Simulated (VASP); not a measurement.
# Al2InN3 (P6_3mc) in VASP: a series of runs

Al2InN3 is run at these levels: PBE; tasks: single point.

All numbers are computed with VASP 6.6.1; they aren't measurements. Logs are shortened: lines on timing, memory, paths and dates and some standing lists are left out, and cuts for length are marked.

## Step 1: The cell of the first run

It takes space group P6_3mc (No. 186, hexagonal). The conventional cell has a = 3.269 Å, b = 3.269 Å, c = 16.036 Å, α = 90.00°, β = 90.00°, γ = 120.00°. Within 2.5 Å of Al (site symmetry 3m) lie 4 N at 1.90 to 1.97 Å. Al (site symmetry 3m) has 4 N at 1.88 to 1.97 Å within 2.5 Å. In (site symmetry 3m) has 4 N at 2.09 to 2.21 Å within 2.8 Å. Within 2.5 Å of N (site symmetry 3m) lie 4 Al at 1.90 to 1.97 Å. N (site symmetry 3m) has 1 Al at 1.88 Å and 3 In at 2.09 Å within 2.5 Å. N (site symmetry 3m) has 3 Al at 1.97 Å and 1 In at 2.21 Å within 2.6 Å.

## Step 2: Single point, PBE

File INCAR:

```
SYSTEM = Al2InN3
ALGO = Normal ; EDIFF = 1E-6
ENCUT = 600 ; GGA = PE
GGA_COMPAT = .FALSE. ; ISIF = 2
ISMEAR = 0 ; LASPH = .TRUE.
LCHARG = .TRUE. ; LELF = .TRUE.
LREAL = .FALSE. ; LVHAR = .TRUE.
LWAVE = .FALSE. ; NBANDS = 46
NELM = 120 ; PREC = Accurate
SIGMA = 0.1
```

File KPOINTS:

```
k-points
0
G
  6 6 1
  0 0 0
```

File POSCAR:

```
Al2InN3
1.0
    3.2691488150      0.0000000000      0.0000000000
   -1.6345744075      2.8311659225      0.0000000000
    0.0000000000      0.0000000000     16.0357452460
Al In N
4 2 6
Direct
    0.6666666667      0.3333333333      0.5065322497
    0.6666666667      0.3333333333      0.1602235192
    0.3333333333      0.6666666667      0.0065322497
    0.3333333333      0.6666666667      0.6602235192
    0.3333333333      0.6666666667      0.3339014430
    0.6666666667      0.3333333333      0.8339014430
    0.6666666667      0.3333333333      0.6249526519
    0.6666666667      0.3333333333      0.2774744900
    0.3333333333      0.6666666667      0.4719156462
    0.3333333333      0.6666666667      0.1249526519
    0.3333333333      0.6666666667      0.7774744900
    0.6666666667      0.3333333333      0.9719156462
```

Potentials or basis: VASP PAW PBE potentials, release 64 (Al, In_d, N).

Command:

```bash
$ cat potpaw_PBE.64/Al/POTCAR potpaw_PBE.64/In_d/POTCAR potpaw_PBE.64/N/POTCAR > POTCAR
$ mpirun -np 1 vasp_std > vasp.out
```

OUTCAR:

```text
SYSTEM = Al2InN3
   EDIFF = 1E-6
   ENCUT = 600
   GGA = PE
   ISIF = 2
   ISMEAR = 0
   LASPH = .TRUE.
   LREAL = .FALSE.
   NELM = 120
   PREC = Accurate

 ion  position               nearest neighbor table
   1  0.667  0.333  0.507-   7 1.90   9 1.97   9 1.97   9 1.97   4 3.10   4 3.10   4 3.10   5 3.35
                             5 3.35   5 3.35
   2  0.667  0.333  0.160-   8 1.88  10 1.97  10 1.97  10 1.97   3 3.10   3 3.10   3 3.10   5 3.36
                             5 3.36   5 3.36
   3  0.333  0.667  0.007-  10 1.90  12 1.97  12 1.97  12 1.97   2 3.10   2 3.10   2 3.10   6 3.35
                             6 3.35   6 3.35
   4  0.333  0.667  0.660-  11 1.88   7 1.97   7 1.97   7 1.97   1 3.10   1 3.10   1 3.10   6 3.36
                             6 3.36   6 3.36
   5  0.333  0.667  0.334-   8 2.09   8 2.09   8 2.09   9 2.21   1 3.35   1 3.35   1 3.35   2 3.36
                             2 3.36   2 3.36
   6  0.667  0.333  0.834-  11 2.09  11 2.09  11 2.09  12 2.21   3 3.35   3 3.35   3 3.35   4 3.36
                             4 3.36   4 3.36
   7  0.667  0.333  0.625-   1 1.90   4 1.97   4 1.97   4 1.97
   8  0.667  0.333  0.277-   2 1.88   5 2.09   5 2.09   5 2.09
   9  0.333  0.667  0.472-   1 1.97   1 1.97   1 1.97   5 2.21
  10  0.333  0.667  0.125-   3 1.90   2 1.97   2 1.97   2 1.97
  11  0.333  0.667  0.777-   4 1.88   6 2.09   6 2.09   6 2.09
  12  0.667  0.333  0.972-   3 1.97   3 1.97   3 1.97   6 2.21

  LATTYP: Found a hexagonal cell.
 ALAT       =     3.2691488150
 C/A-ratio  =     4.9051744517

  Lattice vectors:

 A1 = (   3.2691488150,   0.0000000000,   0.0000000000)
 A2 = (  -1.6345744075,   2.8311659225,   0.0000000000)
 A3 = (   0.0000000000,   0.0000000000,  16.0357452460)

Analysis of symmetry for initial positions (statically):
=====================================================================
 Subroutine PRICEL returns:
 Original cell was already a primitive cell.

 Routine SETGRP: Setting up the symmetry group for a
 hexagonal supercell.

 Subroutine GETGRP returns: Found 12 space group operations
 (whereof  6 operations were pure point group operations)
 out of a pool of 24 trial point group operations.

The static configuration has the point symmetry C_3v.
 The point group associated with its full space group is C_6v.

Analysis of symmetry for dynamics (positions and initial velocities):
=====================================================================
 Subroutine PRICEL returns:
 Original cell was already a primitive cell.

 Routine SETGRP: Setting up the symmetry group for a
 hexagonal supercell.

 Subroutine GETGRP returns: Found 12 space group operations
 (whereof  6 operations were pure point group operations)
 out of a pool of 24 trial point group operations.

The dynamic configuration has the point symmetry C_3v.
 The point group associated with its full space group is C_6v.

 Subroutine INISYM returns: Found 12 space group operations
 (whereof  6 operations are pure point group operations),
 and found     1 'primitive' translations

----------------------------------------------------------------------------------------

                                     Primitive cell

  volume of cell :     148.4189

  direct lattice vectors                    reciprocal lattice vectors
     3.269148815  0.000000000  0.000000000     0.305890021  0.176605686  0.000000000
    -1.634574407  2.831165922  0.000000000     0.000000000  0.353211372  0.000000000
     0.000000000  0.000000000 16.035745246     0.000000000  0.000000000  0.062360681

  length of vectors
     3.269148815  3.269148815 16.035745246     0.353211372  0.353211372  0.062360681

  position of ions in fractional coordinates (direct lattice)
     0.666666667  0.333333333  0.506532250
     0.666666667  0.333333333  0.160223519
     0.333333333  0.666666667  0.006532250
     0.333333333  0.666666667  0.660223519
     0.333333333  0.666666667  0.333901443
     0.666666667  0.333333333  0.833901443
     0.666666667  0.333333333  0.624952652
     0.666666667  0.333333333  0.277474490
     0.333333333  0.666666667  0.471915646
     0.333333333  0.666666667  0.124952652
     0.333333333  0.666666667  0.777474490
     0.666666667  0.333333333  0.971915646

  ion indices of the primitive-cell ions
   primitive index   ion index
                 1           1
                 2           2
                 3           3
                 4           4
                 5           5
                 6           6
                 7           7
                 8           8
                 9           9
                10          10
                11          11
                12          12

----------------------------------------------------------------------------------------

 KPOINTS: k-points

Automatic generation of k-mesh.
 Grid dimensions read from file:
 generate k-points for:    6    6    1

 Generating k-lattice:

  Cartesian coordinates                     Fractional coordinates (reciprocal lattice)
     0.050981670  0.029434281  0.000000000     0.166666667  0.000000000  0.000000000
     0.000000000  0.058868562  0.000000000     0.000000000  0.166666667  0.000000000
     0.000000000  0.000000000  0.062360681     0.000000000  0.000000000  1.000000000

  Length of vectors
     0.058868562  0.058868562  0.062360681

  Shift w.r.t. Gamma in fractional coordinates (k-lattice)
     0.000000000  0.000000000  0.000000000

 Subroutine IBZKPT returns following result:
 ===========================================

 Found      7 irreducible k-points:

 Following reciprocal coordinates:
            Coordinates               Weight
  0.000000  0.000000  0.000000      1.000000
  0.166667  0.000000  0.000000      6.000000
  0.333333 -0.000000  0.000000      6.000000
  0.500000  0.000000  0.000000      3.000000
  0.166667  0.166667  0.000000      6.000000
  0.333333  0.166667  0.000000     12.000000
  0.333333  0.333333  0.000000      2.000000
   k-points           NKPTS =      7   k-points in BZ     NKDIM =      7   number of bands    NBANDS=     46
   number of dos      NEDOS =    301   number of ions     NIONS =     12
   total plane-waves  NPLWV = 100352
   dimension x,y,z NGX =    28 NGY =   28 NGZ =  128
   dimension x,y,z NGXF=    56 NGYF=   56 NGZF=  256
   ions per type =               4   2   6
   NGX,Y,Z   is equivalent  to a cutoff of  14.24, 14.24, 13.27 a.u.
   NGXF,Y,Z  is equivalent  to a cutoff of  28.48, 28.48, 26.54 a.u.
 SYSTEM =  Al2InN3
   PREC   = accura    normal or accurate (medium, high low for compatibility)
   ISTART =      0    job   : 0-new  1-cont  2-samecut
   ICHARG =      2    charge: 1-file 2-atom 10-const
   ISPIN  =      1    spin polarized calculation?
   LNONCOLLINEAR =      F non collinear calculations
   LSORBIT =      F    spin-orbit coupling
   LASPH  =      T    aspherical Exc in radial PAW
   ENCUT  =  600.0 eV  44.10 Ry    6.64 a.u.   6.53  6.53 32.03*2*pi/ulx,y,z
   NELM   =    120;   NELMIN=  2; NELMDL= -5     # of ELM steps
   EDIFF  = 0.1E-05   stopping-criterion for ELM
   LREAL  =      F    real-space projection
   EDIFFG = 0.1E-04   stopping-criterion for IOM
   NSW    =      0    number of steps for IOM
   IBRION =     -1    ionic relax: 0-MD 1-quasi-New 2-CG
   NFREE  =      0    steps in history (QN), initial steepest desc. (CG)
   ISIF   =      2    stress and relaxation
   ISYM   =      2    0-nonsym 1-usesym 2-fastsym
   POTIM  = 0.5000    time-step for ionic-motion
   TEBEG  =    0.0;   TEEND  =   0.0 temperature during run
   PSTRESS=    0.0 pullay stress
   NELECT =      68.0000    total number of electrons
   NUPDOWN=      -1.0000    fix difference up-down
   EMIN   =  10.00;   EMAX   =-10.00  energy-range for DOS
   EFERMI =   0.00;   METHOD = LEGACY
   ISMEAR =     0;   SIGMA  =   0.10  broadening in eV -4-tet -1-fermi 0-gaus
   EFERMI_NEDOS =   21; number of points for ismear=-14 and -15
   IALGO  =     38    algorithm
   IMIX   =      4    mixing-type and parameters
     AMIX     =   0.40;   BMIX     =  1.00
     AMIX_MAG =   1.60;   BMIX_MAG =  1.00
  volume/ion in A,a.u.               =      12.37        83.47
  Fermi-wavevector in a.u.,A,eV,Ry     =   1.262064  2.384955 21.671439  1.592806
  Thomas-Fermi vector in A             =   2.395491
   LORBIT       =      0    0 simple, 1 ext, 2 COOP (PROOUT), +10 PAW based schemes
   GGA     = PE    functional components
   LHFCALC =     F    Hartree Fock is set to
   AEXX    =    0.0000 exact exchange contribution
   IVDW    =     0    specifies the selected vdW correction
   LEPSILON=     F    determine dielectric tensor
   LRPA    =     F    only Hartree local field effects (RPA)
 non-spin polarized calculation
 Gauss-broadening in eV      SIGMA  =   0.10
  energy-cutoff  :      600.00
  volume of cell :      148.42
 maximum number of plane-waves:      5009
 NGX is ok and might be reduce to    28

 number of electron      67.9999995 magnetization

 Free energy of the ion-electron system (eV)
  ---------------------------------------------------
  ext. energy  EPLUGINS =         0.00000000
  ---------------------------------------------------
  free energy    TOTEN  =       -79.60802463 eV

  energy without entropy =      -79.60802463  energy(sigma->0) =      -79.60802463

 E-fermi :   7.1421     XC(G=0): -10.7704

 val. band max:        6.6987536068   @ k =   0.0000   0.0000   0.0000
 cond. band min:       7.9185967013   @ k =   0.0000   0.0000   0.0000
 fundamental gap:      1.2198430946
 Fermi energy:         7.1420899365

 k-point     1 :       0.0000    0.0000    0.0000
  band No.  band energies     occupation
      1      -8.6832      2.00000
      2      -8.5716      2.00000
      3      -8.2684      2.00000
      4      -8.2233      2.00000
      5      -7.5342      2.00000
      6      -7.2605      2.00000
[... 38 lines left out ...]
     45      16.0015      0.00000
     46      16.0652      0.00000

 k-point     2 :       0.1667    0.0000    0.0000
  band No.  band energies     occupation
      1      -8.4691      2.00000
      2      -8.4147      2.00000
      3      -8.1748      2.00000
      4      -8.1421      2.00000
      5      -7.3962      2.00000
      6      -7.1681      2.00000
[... 38 lines left out ...]
     45      15.1716      0.00000
     46      15.3682      0.00000

 k-point     3 :       0.3333   -0.0000    0.0000
  band No.  band energies     occupation
      1      -8.3821      2.00000
      2      -8.3795      2.00000
      3      -7.7642      2.00000
      4      -7.6969      2.00000
      5      -7.0155      2.00000
      6      -6.8816      2.00000
[... 38 lines left out ...]
     45      14.7836      0.00000
     46      15.4047      0.00000

 k-point     4 :       0.5000    0.0000    0.0000
  band No.  band energies     occupation
      1      -8.4315      2.00000
      2      -8.4313      2.00000
      3      -7.4638      2.00000
      4      -7.4332      2.00000
      5      -6.7599      2.00000
      6      -6.7420      2.00000
[... 38 lines left out ...]
     45      14.8911      0.00000
     46      15.5292      0.00000

 k-point     5 :       0.1667    0.1667    0.0000
  band No.  band energies     occupation
      1      -8.3550      2.00000
      2      -8.3542      2.00000
      3      -7.9061      2.00000
      4      -7.8271      2.00000
      5      -7.1241      2.00000
      6      -6.9668      2.00000
[... 38 lines left out ...]
     45      14.2835      0.00000
     46      14.4785      0.00000

 k-point     6 :       0.3333    0.1667    0.0000
  band No.  band energies     occupation
      1      -8.3978      2.00000
      2      -8.3973      2.00000
      3      -7.4779      2.00000
      4      -7.4432      2.00000
      5      -6.7451      2.00000
      6      -6.6759      2.00000
[... 38 lines left out ...]
     45      14.6914      0.00000
     46      15.1328      0.00000

 k-point     7 :       0.3333    0.3333    0.0000
  band No.  band energies     occupation
      1      -8.3916      2.00000
      2      -8.3916      2.00000
      3      -7.3383      2.00000
      4      -7.3383      2.00000
      5      -6.7009      2.00000
      6      -6.7008      2.00000
[... 38 lines left out ...]
     45      15.1338      0.00000
     46      15.1787      0.00000

------------------------ aborting loop because EDIFF is reached ----------------------------------------

  FORCE on cell =-STRESS in cart. coord.  units (eV):
  Direction    XX          YY          ZZ          XY          YZ          ZX
  --------------------------------------------------------------------------------------
  -------------------------------------------------------------------------------------
  Total       -0.4444714     -0.4444714     -0.1476213      0.0000000      0.0000000      0.0000000
  in kB       -4.7980553     -4.7980553     -1.5935669      0.0000000      0.0000000      0.0000000
  external PRESSURE =      -3.7298925 kB  Pullay stress =       0.0000000 kB

 VOLUME and BASIS-vectors are now :
 -----------------------------------------------------------------------------
  energy-cutoff  :      600.00
  volume of cell :      148.42
      direct lattice vectors                 reciprocal lattice vectors
     3.269148815  0.000000000  0.000000000     0.305890021  0.176605686  0.000000000
    -1.634574407  2.831165922  0.000000000     0.000000000  0.353211372  0.000000000
     0.000000000  0.000000000 16.035745246     0.000000000  0.000000000  0.062360681

 POSITION                                       TOTAL-FORCE (eV/Angst)
 -----------------------------------------------------------------------------------
      1.63457      0.94372      8.12262         0.000000     -0.000000      0.029766
      1.63457      0.94372      2.56930         0.000000     -0.000000      0.002360
     -0.00000      1.88744      0.10475        -0.000000     -0.000000      0.029766
     -0.00000      1.88744     10.58718        -0.000000      0.000000      0.002360
     -0.00000      1.88744      5.35436         0.000000     -0.000000      0.038911
      1.63457      0.94372     13.37223        -0.000000      0.000000      0.038911
      1.63457      0.94372     10.02158        -0.000000     -0.000000     -0.022306
      1.63457      0.94372      4.44951        -0.000000      0.000000     -0.024610
     -0.00000      1.88744      7.56752         0.000000      0.000000     -0.024122
     -0.00000      1.88744      2.00371         0.000000      0.000000     -0.022306
     -0.00000      1.88744     12.46738        -0.000000     -0.000000     -0.024610
      1.63457      0.94372     15.58539        -0.000000     -0.000000     -0.024122
 -----------------------------------------------------------------------------------
    total drift:                                0.000000      0.000000     -0.001362

  FREE ENERGIE OF THE ION-ELECTRON SYSTEM (eV)
  ---------------------------------------------------
  free  energy   TOTEN  =       -79.6080246307 eV

  energy  without entropy=      -79.6080246307  energy(sigma->0) =      -79.60802463
```

Run time: 1.7 min. Hardware: 1 thread of Intel Xeon (Emerald Rapids), shared host; peak memory 0.33 GiB.

Results:

```yaml
Free_energy: -79.6080 eV
Pressure: -0.4 GPa
Largest_force: 0.039 eV/Å
Band_gap_on_the_k_mesh: 1.22 eV
```

Forces on the atoms (eV/Å):
```
Al   0.000  0.000  0.030
Al   0.000  0.000  0.002
Al   0.000  0.000  0.030
Al   0.000  0.000  0.002
In   0.000  0.000  0.039
In   0.000  0.000  0.039
N    0.000  0.000 -0.022
N    0.000  0.000 -0.025
N    0.000  0.000 -0.024
N    0.000  0.000 -0.022
N    0.000  0.000 -0.025
N    0.000  0.000 -0.024
```

Stress tensor (GPa, compression positive):
```
-0.48  0.00  0.00
 0.00 -0.48  0.00
 0.00  0.00 -0.16
```

Levels at points of the mesh, in eV from the valence-band top:
```tsv
k point	band 32	band 33	band 34	band 35	band 36	band 37
(0.00, 0.00, 0.00)	-0.02	0.00	0.00	1.22	2.37	3.61
(0.50, 0.00, 0.00)	-1.56	-1.15	-0.98	3.14	3.56	3.94
```

Caveat: spin-orbit coupling is left out, which moves the levels of the heavy elements.

## Step 3: Single point, PBE

File INCAR:

```
PREC     = Accurate       # precision mode
ENCUT    = 600            # plane-wave cutoff, eV
EDIFF    = 1E-6           # SCF threshold, eV
ISMEAR   = 0              # smearing method
SIGMA    = 0.1            # smearing width, eV
LREAL    = F              # projectors in reciprocal space
LASPH    = T              # aspherical terms in the spheres
NELM     = 120            # most SCF steps
ALGO     = Normal         # electronic algorithm
ISIF     = 2              # what is computed and relaxed
LWAVE    = F              # write WAVECAR
LCHARG   = T              # write CHGCAR
GGA      = PE             # functional
LELF     = T              # ELF
LVHAR    = T            
NBANDS   = 46             # bands
GGA_COMPAT= F
```

File KPOINTS:

```
Automatic mesh
0
Gamma
  6 6 1
```

File POSCAR:

```
Al2InN3
1.0
    3.2650781555      0.0000000000      0.0000000000
   -1.6325390777      2.8276406280      0.0000000000
    0.0000000000      0.0000000000     16.0524199619
Al In N
4 2 6
Direct
    0.6666666667      0.3333333333      0.5066047344
    0.6666666667      0.3333333333      0.1602504189
    0.3333333333      0.6666666667      0.0066047344
    0.3333333333      0.6666666667      0.6602504189
    0.3333333333      0.6666666667      0.3341471574
    0.6666666667      0.3333333333      0.8341471574
    0.6666666667      0.3333333333      0.6248317685
    0.6666666667      0.3333333333      0.2774055882
    0.3333333333      0.6666666667      0.4717603325
    0.3333333333      0.6666666667      0.1248317685
    0.3333333333      0.6666666667      0.7774055882
    0.6666666667      0.3333333333      0.9717603325
```

Potentials or basis: VASP PAW PBE potentials, release 64 (Al, In_d, N).

Command:

```bash
$ cat potpaw_PBE.64/Al/POTCAR potpaw_PBE.64/In_d/POTCAR potpaw_PBE.64/N/POTCAR > POTCAR
$ mpirun -np 1 vasp_std > vasp.out
```

It took 1.9 min on 1 thread of Intel Xeon 8481C, shared host; peak memory 0.33 GiB.

Results (log left out):

* Free energy: -79.6087 eV
* Pressure: -0.2 GPa
* Largest force: 0.024 eV/Å
* Band gap on the k mesh: 1.20 eV

Forces in eV/Å, atoms in the order of the input:
```
Al   0.000  0.000  0.007
Al   0.000  0.000  0.024
Al   0.000  0.000  0.007
Al   0.000  0.000  0.024
In   0.000  0.000 -0.009
In   0.000  0.000 -0.009
N    0.000  0.000 -0.013
N    0.000  0.000 -0.023
N    0.000  0.000  0.014
N    0.000  0.000 -0.013
N    0.000  0.000 -0.023
N    0.000  0.000  0.014
```

Levels at points of the mesh, in eV from the valence-band top:
| k point | band 32 | band 33 | band 34 | band 35 | band 36 | band 37 |
| --- | --- | --- | --- | --- | --- | --- |
| (0.00, 0.00, 0.00) | -0.02 | 0.00 | 0.00 | 1.20 | 2.34 | 3.60 |
| (0.50, 0.00, 0.00) | -1.59 | -1.15 | -0.98 | 3.12 | 3.53 | 3.92 |

Caveat: spin-orbit coupling is left out, which moves the levels of the heavy elements.
